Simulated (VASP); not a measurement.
# PdS2 in VASP: a series of runs

The runs below take PdS2 through single point, with PBE, r2SCAN.

All numbers are computed with VASP 6.6.1; they aren't measurements. Logs are shortened: lines on timing, memory, paths and dates and some standing lists are left out, and cuts for length are marked.

## (1) The cell of the first run

The cell holds a slab with vacuum, 3 atoms: a = 3.513 Å, b = 3.513 Å, c = 29.741 Å, α = 90.00°, β = 90.00°, γ = 120.00°.

## (2) Single point, PBE

File INCAR:

```
ALGO = Normal ; DIPOL = 0.5 0.5 0.303
EDIFF = 1E-6 ; ENCUT = 400
GGA = PE ; GGA_COMPAT = F
IDIPOL = 3 ; ISIF = 2
ISMEAR = 0 ; LASPH = T
LCHARG = T ; LDIPOL = T
LELF = T ; LREAL = F
LVACPOTAV = T ; LVHAR = T
LWAVE = F ; NBANDS = 18
NELM = 120 ; NELMDL = -8
PREC = Accurate ; SIGMA = 0.01
```

File KPOINTS:

```
k-points
0
Gamma
  12 12 1
```

File POSCAR:

```
PdS2
1.0
    3.5132980557      0.0000000000      0.0000000000
   -1.7566490279      3.0426053673      0.0000000000
    0.0000000000      0.0000000000     29.7412674448
Pd S
1 2
Direct
    0.0000000000      0.0000000000      0.3026098339
    0.3333333333      0.6666666667      0.3448168276
    0.6666666667      0.3333333333      0.2604028402
```

Potentials or basis: VASP PAW PBE potentials, release 64 (Pd, S).

Command:

```bash
> cat potpaw_PBE.64/Pd/POTCAR potpaw_PBE.64/S/POTCAR > POTCAR
> mpirun -np 1 vasp_std > vasp.out
```

OUTCAR:

```text
EDIFF = 1E-6
   ENCUT = 400
   GGA = PE
   ISIF = 2
   ISMEAR = 0
   LASPH = T
   LREAL = F
   NELM = 120
   NELMDL = -8
   PREC = Accurate

 ion  position               nearest neighbor table
   1  0.000  0.000  0.303-   2 2.39   3 2.39   3 2.39   2 2.39   3 2.39   2 2.39
   2  0.333  0.667  0.345-   1 2.39   1 2.39   1 2.39
   3  0.667  0.333  0.260-   1 2.39   1 2.39   1 2.39

  LATTYP: Found a hexagonal cell.
 ALAT       =     3.5132980557
 C/A-ratio  =     8.4653413896

  Lattice vectors:

 A1 = (   3.5132980557,   0.0000000000,   0.0000000000)
 A2 = (  -1.7566490279,   3.0426053673,   0.0000000000)
 A3 = (   0.0000000000,   0.0000000000,  29.7412674448)

Analysis of symmetry for initial positions (statically):
=====================================================================
 Subroutine PRICEL returns:
 Original cell was already a primitive cell.

 Routine SETGRP: Setting up the symmetry group for a
 hexagonal supercell.

 Subroutine GETGRP returns: Found 12 space group operations
 (whereof  6 operations were pure point group operations)
 out of a pool of 24 trial point group operations.

The static configuration has the point symmetry C_3v.
 The point group associated with its full space group is D_3d.

Analysis of symmetry for dynamics (positions and initial velocities):
=====================================================================
 Subroutine PRICEL returns:
 Original cell was already a primitive cell.

 Routine SETGRP: Setting up the symmetry group for a
 hexagonal supercell.

 Subroutine GETGRP returns: Found 12 space group operations
 (whereof  6 operations were pure point group operations)
 out of a pool of 24 trial point group operations.

The dynamic configuration has the point symmetry C_3v.
 The point group associated with its full space group is D_3d.

 Subroutine INISYM returns: Found 12 space group operations
 (whereof  6 operations are pure point group operations),
 and found     1 'primitive' translations

----------------------------------------------------------------------------------------

                                     Primitive cell

  volume of cell :     317.9216

  direct lattice vectors                    reciprocal lattice vectors
     3.513298056  0.000000000  0.000000000     0.284632839  0.164332846  0.000000000
    -1.756649028  3.042605367  0.000000000     0.000000000  0.328665692  0.000000000
     0.000000000  0.000000000 29.741267445     0.000000000  0.000000000  0.033623315

  length of vectors
     3.513298056  3.513298056 29.741267445     0.328665692  0.328665692  0.033623315

  position of ions in fractional coordinates (direct lattice)
     0.000000000  0.000000000  0.302609834
     0.333333333  0.666666667  0.344816828
     0.666666667  0.333333333  0.260402840

  ion indices of the primitive-cell ions
   primitive index   ion index
                 1           1
                 2           2
                 3           3

----------------------------------------------------------------------------------------

 KPOINTS: k-points

Automatic generation of k-mesh.
 Grid dimensions read from file:
 generate k-points for:   12   12    1

 Generating k-lattice:

  Cartesian coordinates                     Fractional coordinates (reciprocal lattice)
     0.023719403  0.013694404  0.000000000     0.083333333 -0.000000000  0.000000000
     0.000000000  0.027388808  0.000000000     0.000000000  0.083333333  0.000000000
     0.000000000  0.000000000  0.033623315     0.000000000  0.000000000  1.000000000

  Length of vectors
     0.027388808  0.027388808  0.033623315

  Shift w.r.t. Gamma in fractional coordinates (k-lattice)
     0.000000000  0.000000000  0.000000000

 Subroutine IBZKPT returns following result:
 ===========================================

 Found     19 irreducible k-points:

 Following reciprocal coordinates:
            Coordinates               Weight
  0.000000  0.000000  0.000000      1.000000
  0.083333 -0.000000  0.000000      6.000000
  0.166667 -0.000000  0.000000      6.000000
  0.250000 -0.000000  0.000000      6.000000
  0.333333 -0.000000  0.000000      6.000000
  0.416667 -0.000000  0.000000      6.000000
[... 11 lines left out ...]
  0.333333  0.250000  0.000000     12.000000
  0.333333  0.333333  0.000000      2.000000
   k-points           NKPTS =     19   k-points in BZ     NKDIM =     19   number of bands    NBANDS=     18
   number of dos      NEDOS =    301   number of ions     NIONS =      3
   total plane-waves  NPLWV = 112896
   dimension x,y,z NGX =    24 NGY =   24 NGZ =  196
   dimension x,y,z NGXF=    48 NGYF=   48 NGZF=  392
   ions per type =               1   2
   NGX,Y,Z   is equivalent  to a cutoff of  11.36, 11.36, 10.96 a.u.
   NGXF,Y,Z  is equivalent  to a cutoff of  22.71, 22.71, 21.91 a.u.
 SYSTEM =  unknown system
   PREC   = accura    normal or accurate (medium, high low for compatibility)
   ISTART =      0    job   : 0-new  1-cont  2-samecut
   ICHARG =      2    charge: 1-file 2-atom 10-const
   ISPIN  =      1    spin polarized calculation?
   LNONCOLLINEAR =      F non collinear calculations
   LSORBIT =      F    spin-orbit coupling
   LASPH  =      T    aspherical Exc in radial PAW
   ENCUT  =  400.0 eV  29.40 Ry    5.42 a.u.   5.73  5.73 48.50*2*pi/ulx,y,z
   NELM   =    120;   NELMIN=  2; NELMDL= -8     # of ELM steps
   EDIFF  = 0.1E-05   stopping-criterion for ELM
   LREAL  =      F    real-space projection
   EDIFFG = 0.1E-04   stopping-criterion for IOM
   NSW    =      0    number of steps for IOM
   IBRION =     -1    ionic relax: 0-MD 1-quasi-New 2-CG
   NFREE  =      0    steps in history (QN), initial steepest desc. (CG)
   ISIF   =      2    stress and relaxation
   ISYM   =      2    0-nonsym 1-usesym 2-fastsym
   POTIM  = 0.5000    time-step for ionic-motion
   TEBEG  =    0.0;   TEEND  =   0.0 temperature during run
   PSTRESS=    0.0 pullay stress
   NELECT =      22.0000    total number of electrons
   NUPDOWN=      -1.0000    fix difference up-down
   EMIN   =  10.00;   EMAX   =-10.00  energy-range for DOS
   EFERMI =   0.00;   METHOD = LEGACY
   ISMEAR =     0;   SIGMA  =   0.01  broadening in eV -4-tet -1-fermi 0-gaus
   EFERMI_NEDOS =   21; number of points for ismear=-14 and -15
   IALGO  =     38    algorithm
   IMIX   =      4    mixing-type and parameters
     AMIX     =   0.40;   BMIX     =  1.00
     AMIX_MAG =   1.60;   BMIX_MAG =  1.00
  volume/ion in A,a.u.               =     105.97       715.15
  Fermi-wavevector in a.u.,A,eV,Ry     =   0.672113  1.270110  6.146242  0.451736
  Thomas-Fermi vector in A             =   1.748135
   LORBIT       =      0    0 simple, 1 ext, 2 COOP (PROOUT), +10 PAW based schemes
   GGA     = PE    functional components
   LHFCALC =     F    Hartree Fock is set to
   AEXX    =    0.0000 exact exchange contribution
   IVDW    =     0    specifies the selected vdW correction
   LEPSILON=     F    determine dielectric tensor
   LRPA    =     F    only Hartree local field effects (RPA)
 non-spin polarized calculation
 Gauss-broadening in eV      SIGMA  =   0.01
  energy-cutoff  :      400.00
  volume of cell :      317.92
 maximum number of plane-waves:      5812
 NGX is ok and might be reduce to    24
   NGX = 11   NGY = 11   NGZ = 97

 dipolmoment           0.000000      0.000000     -0.000004 electrons x Angstroem

 number of electron      21.9999997 magnetization

 dipolmoment           0.000000      0.000000      0.000004 electrons x Angstroem

 Free energy of the ion-electron system (eV)
  ---------------------------------------------------
  ext. energy  EPLUGINS =         0.00000000
  ---------------------------------------------------
  free energy    TOTEN  =       -13.97900459 eV

  energy without entropy =      -13.97900459  energy(sigma->0) =      -13.97900459

 E-fermi :  -4.1875     XC(G=0):  -2.2389

 val. band max:       -4.2351308129   @ k =   0.0000   0.0000   0.0000
 cond. band min:      -3.0072308889   @ k =   0.2500  -0.0000   0.0000
 fundamental gap:      1.2278999240
 Fermi energy:        -4.1874862423

 k-point     1 :       0.0000    0.0000    0.0000
  band No.  band energies     occupation
      1     -17.8030      2.00000
      2     -16.0157      2.00000
      3      -9.4196      2.00000
      4      -9.4196      2.00000
      5      -9.2637      2.00000
      6      -7.2714      2.00000
[... 10 lines left out ...]
     17       2.2014      0.00000
     18       2.4317      0.00000

 k-point     2 :       0.0833   -0.0000    0.0000
  band No.  band energies     occupation
      1     -17.7261      2.00000
      2     -16.0186      2.00000
      3      -9.4293      2.00000
      4      -9.3746      2.00000
      5      -9.1864      2.00000
      6      -7.3585      2.00000
[... 10 lines left out ...]
     17       2.4373      0.00000
     18       2.6906      0.00000

 k-point     3 :       0.1667   -0.0000    0.0000
  band No.  band energies     occupation
      1     -17.5054      2.00000
      2     -16.0283      2.00000
      3      -9.4322      2.00000
      4      -9.2559      2.00000
      5      -8.9636      2.00000
      6      -7.6502      2.00000
[... 10 lines left out ...]
     17       2.7959      0.00000
     18       3.1774      0.00000

 k-point     4 :       0.2500   -0.0000    0.0000
  band No.  band energies     occupation
      1     -17.1736      2.00000
      2     -16.0460      2.00000
      3      -9.3918      2.00000
      4      -9.1152      2.00000
      5      -8.6500      2.00000
      6      -8.1340      2.00000
[... 10 lines left out ...]
     17       3.1349      0.00000
     18       3.3561      0.00000

 k-point     5 :       0.3333   -0.0000    0.0000
  band No.  band energies     occupation
      1     -16.7938      2.00000
      2     -16.0704      2.00000
      3      -9.4407      2.00000
      4      -9.0205      2.00000
      5      -8.6545      2.00000
      6      -8.1471      2.00000
[... 10 lines left out ...]
     17       3.8120      0.00000
     18       3.9323      0.00000

 k-point     6 :       0.4167   -0.0000    0.0000
  band No.  band energies     occupation
      1     -16.4672      2.00000
      2     -16.0991      2.00000
      3      -9.7877      2.00000
      4      -8.9903      2.00000
      5      -8.4772      2.00000
      6      -7.8943      2.00000
[... 10 lines left out ...]
     17       4.1830      0.00000
     18       4.8726      0.00000

 k-point     7 :       0.5000   -0.0000    0.0000
  band No.  band energies     occupation
      1     -16.3250      2.00000
      2     -16.1213      2.00000
      3      -9.9711      2.00000
      4      -8.9875      2.00000
      5      -8.1955      2.00000
      6      -7.9246      2.00000
[... 10 lines left out ...]
     17       4.5348      0.00000
     18       5.4262      0.00000

 k-point     8 :       0.0833    0.0833    0.0000
  band No.  band energies     occupation
      1     -17.5772      2.00000
      2     -16.0250      2.00000
      3      -9.4302      2.00000
      4      -9.2980      2.00000
      5      -9.0369      2.00000
      6      -7.4948      2.00000
[... 10 lines left out ...]
     17       2.6850      0.00000
     18       3.0947      0.00000
[... 124 lines left out ...]
     17       4.2278      0.00000
     18       4.3539      0.00000

 k-point    15 :       0.3333    0.1667    0.0000
  band No.  band energies     occupation
      1     -16.3574      2.00000
      2     -16.1009      2.00000
      3      -9.5510      2.00000
      4      -9.1097      2.00000
      5      -8.2736      2.00000
      6      -7.8649      2.00000
[... 10 lines left out ...]
     17       4.7331      0.00000
     18       5.1726      0.00000

 k-point    16 :       0.4167    0.1667    0.0000
  band No.  band energies     occupation
      1     -16.2302      2.00000
      2     -16.1217      2.00000
      3      -9.6852      2.00000
      4      -9.1109      2.00000
      5      -8.1275      2.00000
      6      -7.7953      2.00000
[... 10 lines left out ...]
     17       4.9131      0.00000
     18       4.9629      0.00000

 k-point    17 :       0.2500    0.2500    0.0000
  band No.  band energies     occupation
      1     -16.3671      2.00000
      2     -16.0951      2.00000
      3      -9.3622      2.00000
      4      -9.1080      2.00000
      5      -8.2474      2.00000
      6      -7.9886      2.00000
[... 10 lines left out ...]
     17       5.1155      0.00000
     18       5.1694      0.00000

 k-point    18 :       0.3333    0.2500    0.0000
  band No.  band energies     occupation
      1     -16.1837      2.00000
      2     -16.1126      2.00000
      3      -9.3785      2.00000
      4      -9.1450      2.00000
      5      -8.3193      2.00000
      6      -7.8221      2.00000
[... 10 lines left out ...]
     17       5.3355      0.00000
     18       5.5587      0.00000

 k-point    19 :       0.3333    0.3333    0.0000
  band No.  band energies     occupation
      1     -16.1175      2.00000
      2     -16.1175      2.00000
      3      -9.1615      2.00000
      4      -9.1615      2.00000
      5      -8.6350      2.00000
      6      -7.7474      2.00000
[... 10 lines left out ...]
     17       5.3786      0.00000
     18       5.7194      0.00000

------------------------ aborting loop because EDIFF is reached ----------------------------------------

  FORCE on cell =-STRESS in cart. coord.  units (eV):
  Direction    XX          YY          ZZ          XY          YZ          ZX
  --------------------------------------------------------------------------------------
  -------------------------------------------------------------------------------------
  Total        0.6650802      0.6650802      0.0909678     -0.0000000      0.0000000      0.0000000
  in kB        3.3516950      3.3516950      0.4584356     -0.0000000      0.0000000      0.0000000
  external PRESSURE =       2.3872752 kB  Pullay stress =       0.0000000 kB

 VOLUME and BASIS-vectors are now :
 -----------------------------------------------------------------------------
  energy-cutoff  :      400.00
  volume of cell :      317.92
      direct lattice vectors                 reciprocal lattice vectors
     3.513298056  0.000000000  0.000000000     0.284632839  0.164332846  0.000000000
    -1.756649028  3.042605367  0.000000000     0.000000000  0.328665692  0.000000000
     0.000000000  0.000000000 29.741267445     0.000000000  0.000000000  0.033623315

 POSITION                                       TOTAL-FORCE (eV/Angst)
 -----------------------------------------------------------------------------------
      0.00000      0.00000      9.00000        -0.000000     -0.000000     -0.000000
     -0.00000      2.02840     10.25529         0.000000     -0.000000      0.060102
      1.75665      1.01420      7.74471        -0.000000      0.000000     -0.060102
 -----------------------------------------------------------------------------------
    total drift:                                0.000000      0.000000      0.000009

  FREE ENERGIE OF THE ION-ELECTRON SYSTEM (eV)
  ---------------------------------------------------
  free  energy   TOTEN  =       -13.9790045900 eV

  energy  without entropy=      -13.9790045900  energy(sigma->0) =      -13.97900459

 vacuum level on the upper side and lower side of the slab         2.038         2.038
```

It took 1.9 min on 1 thread of Intel Xeon (Emerald Rapids), shared host; peak memory 0.34 GiB.

Results:

- Free energy: -13.9790 eV
- Largest force: 0.060 eV/Å
- Band gap on the k mesh: 1.23 eV (least direct gap 1.53 eV)

Forces in eV/Å, atoms in the order of the input:
```
Pd   0.000  0.000  0.000
S    0.000  0.000  0.060
S    0.000  0.000 -0.060
```

Levels at points of the mesh, in eV from the valence-band top:
```tsv
k point	band 7	band 8	band 9	band 10	band 11	band 12	band 13	band 14	band 15	band 16
(0.00, 0.00, 0.00)	-3.04	-1.02	-0.64	0.00	0.00	2.57	2.57	5.59	5.85	6.30
(0.50, 0.00, 0.00)	-2.50	-2.47	-1.73	-1.69	-1.37	2.11	2.34	6.26	7.01	8.48
```

(Part 1 of 2 ends here.)
